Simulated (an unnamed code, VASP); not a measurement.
# Two plane-wave programs on NbPO4

The input INCAR:

```
SYSTEM = NbPO4
PREC     = Accurate       ! precision mode
ENCUT    = 520            ! plane-wave cutoff, eV
EDIFF    = 1E-6           ! SCF threshold, eV
ISMEAR   = 0              ! smearing method
SIGMA    = 0.1            ! smearing width, eV
LREAL    = .FALSE.        ! projectors in reciprocal space
LASPH    = .TRUE.         ! aspherical terms in the spheres
NELM     = 150            ! most SCF steps
ALGO     = Normal         ! electronic algorithm
ISIF     = 2              ! what is computed and relaxed
LWAVE    = .FALSE.        ! write WAVECAR
LCHARG   = .FALSE.        ! write CHGCAR
ISPIN    = 2              ! spin polarisation
MAGMOM   = -0.01 0.21 1.03 1.03 1.03 1.03 ! initial moments
LORBIT   = 11             ! projections on sites
LMAXMIX  = 4              ! l up to which the mixer works
GGA      = PE             ! functional
NBANDS   = 34             ! bands
```

File KPOINTS:

```
Automatic mesh
0
G
  6 6 6
  0 0 0
```

POSCAR

```
NbPO4
1.0
    0.0000000000      3.2197229600      3.2197229600
    3.2197229600      0.0000000000      3.2197229600
    3.2197229600      3.2197229600      0.0000000000
Nb P O
1 1 4
Direct
    0.0000000000      0.0000000000      0.0000000000
    0.7500000000      0.7500000000      0.7500000000
    0.8739951600      0.3753349500      0.3753349500
    0.3753349500      0.3753349500      0.3753349500
    0.3753349500      0.8739951600      0.3753349500
    0.3753349500      0.3753349500      0.8739951600
```

Input for the unnamed code:

```yaml
crystal:
  lattice:
    - [0.0, 3.21972296, 3.21972296]
    - [3.21972296, 0.0, 3.21972296]
    - [3.21972296, 3.21972296, 0.0]
  atoms:
    - { symbol: Nb, position: [0.0, 0.0, 0.0] }
    - { symbol: P, position: [0.75, 0.75, 0.75] }
    - { symbol: O, position: [0.87399516, 0.37533495, 0.37533495] }
    - { symbol: O, position: [0.37533495, 0.37533495, 0.37533495] }
    - { symbol: O, position: [0.37533495, 0.87399516, 0.37533495] }
    - { symbol: O, position: [0.37533495, 0.37533495, 0.87399516] }
basis:
  ecutwfc: 420
kpoints:
  mp_grid: { grid: [6, 6, 6] }
hamiltonian:
  xc: pbe
scf:
  occupations: { method: gaussian, width: 0.1 }
  lower_state_search: "off"
output:
  forces: true
  stress: true
  eigenvalues: true
  populations: true
magnetization:
  spin_polarized: true
```

Change from the starting cell: species swapped into the YInCu4 type (F-43m, No. 216).

Alike in both runs: task single point; functional PBE; k mesh 6 × 6 × 6; occupations gaussian, width 0.1 eV; collinear spin.

|  | VASP | unnamed code |
| --- | --- | --- |
| version | VASP 6.6.1 | unnamed code |
| potentials or method | VASP PAW PBE potentials, release 64 (Nb_sv, P, O) | scalar-relativistic, plane waves, PAW |
| plane-wave cutoff (eV) | 520 | 420 |
| valence electrons in the cell | 42 | 42 |

```csv
,VASP,unnamed code,unnamed code less VASP
gap on the k mesh at the Fermi level (eV),none,none,-
pressure (GPa),-12.9,-12.7,+0.22
rms of the force components (eV/Å),0.109,0.110,+0.0005
net moment per atom (μB),0.67,0.67,-0.001
size of the moment on the site where the two differ most (μB),0.84,0.93,+0.089
```

Site moments also hang on the region over which each program counts them. Atom by atom the forces differ by 0.000 eV/Å (rms over components). A gap of «none» marks a metal or a gap that the smearing closes. The unnamed code's warnings: no starting moments.

Time and hardware:

- unnamed code: 10 s of wall time on 1 thread of an Arm Neoverse V1, started by `dft run input.yaml --threads 1 --pin off --max-ram 2048MiB --backend cpu --events-out ev --progress --plain --runs-dir out`.

Each run was timed once on a host shared with other jobs, which can slow it. A time includes anything else that the run computed. The unnamed code was a development build. These times show the scale of the cost.
